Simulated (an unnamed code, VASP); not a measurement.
## One calculation of ScAl3N4, two programs

INCAR

```
SYSTEM = ScAl3N4
  PREC = Accurate
  ENCUT = 520
  EDIFF = 1E-6
  ISMEAR = 0
  SIGMA = 0.01
  LREAL = Auto
  LASPH = .True.
  NELM = 80
  ALGO = Normal
  ISIF = 2
  LWAVE = .False.
  LCHARG = .False.
  NBANDS = 54
```

KPOINTS

```
regular mesh
0
Gamma
  6 6 4
  0 0 0
```

File POSCAR:

```
ScAl3N4
1.0
    4.8052704893     -2.7733765745     -0.0071344788
   -3.2058220830     -0.0169330400     -4.8598131143
    3.2373037387      5.6052829177     -0.0013837804
Sc Al N
2 6 8
Direct
    0.3616787492      0.0570432736      0.0134831078
    0.9458513448      0.5560058838      0.1392188749
    0.8585134204      0.0520624185      0.2637653645
    0.3600838766      0.0532007667      0.5140167081
    0.8606053869      0.0535947760      0.7625478115
    0.4422167031      0.5520769179      0.3894202638
    0.9433201866      0.5530509123      0.6382576885
    0.4435884663      0.5546775733      0.8873493218
    0.6113803718      0.5620131595      0.1408789192
    0.1169937604      0.5647106297      0.3935091265
    0.6164157844      0.5645311493      0.6406764300
    0.1164315245      0.5650632974      0.8892230242
    0.7017185247      0.0634864762      0.0158673840
    0.1964882093      0.0621874767      0.2676123857
    0.6981587590      0.0641218763      0.5159966060
    0.1985549317      0.0661734127      0.7641769834
```

Input for the unnamed code:

```yaml
crystal:
  lattice:
    - [4.8052704893, -2.7733765745, -0.0071344788]
    - [-3.205822083, -0.01693304, -4.8598131143]
    - [3.2373037387, 5.6052829177, -0.0013837804]
  atoms:
    - { symbol: Sc, position: [0.3616787492, 0.0570432736, 0.0134831078] }
    - { symbol: Al, position: [0.8585134204, 0.0520624185, 0.2637653645] }
    - { symbol: Al, position: [0.3600838766, 0.0532007667, 0.5140167081] }
    - { symbol: Al, position: [0.8606053869, 0.053594776, 0.7625478115] }
    - { symbol: Sc, position: [0.9458513448, 0.5560058838, 0.1392188749] }
    - { symbol: Al, position: [0.4422167031, 0.5520769179, 0.3894202638] }
    - { symbol: Al, position: [0.9433201866, 0.5530509123, 0.6382576885] }
    - { symbol: Al, position: [0.4435884663, 0.5546775733, 0.8873493218] }
    - { symbol: "N", position: [0.6113803718, 0.5620131595, 0.1408789192] }
    - { symbol: "N", position: [0.1169937604, 0.5647106297, 0.3935091265] }
    - { symbol: "N", position: [0.6164157844, 0.5645311493, 0.64067643] }
    - { symbol: "N", position: [0.1164315245, 0.5650632974, 0.8892230242] }
    - { symbol: "N", position: [0.7017185247, 0.0634864762, 0.015867384] }
    - { symbol: "N", position: [0.1964882093, 0.0621874767, 0.2676123857] }
    - { symbol: "N", position: [0.698158759, 0.0641218763, 0.515996606] }
    - { symbol: "N", position: [0.1985549317, 0.0661734127, 0.7641769834] }
basis:
  ecutwfc: 420
  xc_grid: 2
kpoints:
  mp_grid: { grid: [6, 6, 4] }
hamiltonian:
  xc: lda
  pseudopotentials: { kind: paw, paw: { folder: soft_1 } }
scf:
  occupations: { method: fixed }
output:
  forces: true
  stress: true
  eigenvalues: true
  polarization: {}
```

Change from the starting cell: polar distortion scaled by 0.10.

Alike in both runs: task single point; functional LDA; k mesh 6 × 6 × 4; no spin polarisation.

|  | VASP | unnamed code |
| --- | --- | --- |
| version | VASP 6.6.1 | unnamed code |
| potentials or method | VASP PAW LDA potentials, release 64 (Sc_sv, Al, N) | scalar-relativistic, plane waves, PAW |
| plane-wave cutoff (eV) | 520 | 420 |
| occupations | gaussian, width 0.01 eV | fixed |
| valence electrons in the cell | 80 | 80 |

```csv
,VASP,unnamed code,unnamed code less VASP
gap on the k mesh at the Fermi level (eV),2.47,2.49,+0.019
least direct gap on the mesh (eV),2.52,2.52,-0.002
pressure (GPa),6.4,5.3,-1.08
rms of the force components (eV/Å),1.325,1.277,-0.0473
```

The unnamed code warns that its potentials were made for another functional, while VASP's fit it. LDA's correlation is that of Perdew and Zunger in VASP and of Perdew and Wang (1992) in the unnamed code.

How long it took:

- unnamed code: 18 s of wall time on 8 threads of an Intel Xeon Platinum 8488C (Sapphire Rapids), started by `dft run input.yaml --threads 8 --pin off --max-ram 24576MiB --backend cpu --events-out ev --progress --plain --runs-dir out`.

Each run was timed once on a shared host, so it is rough. A time includes anything else that the run computed. The unnamed code was a development build.
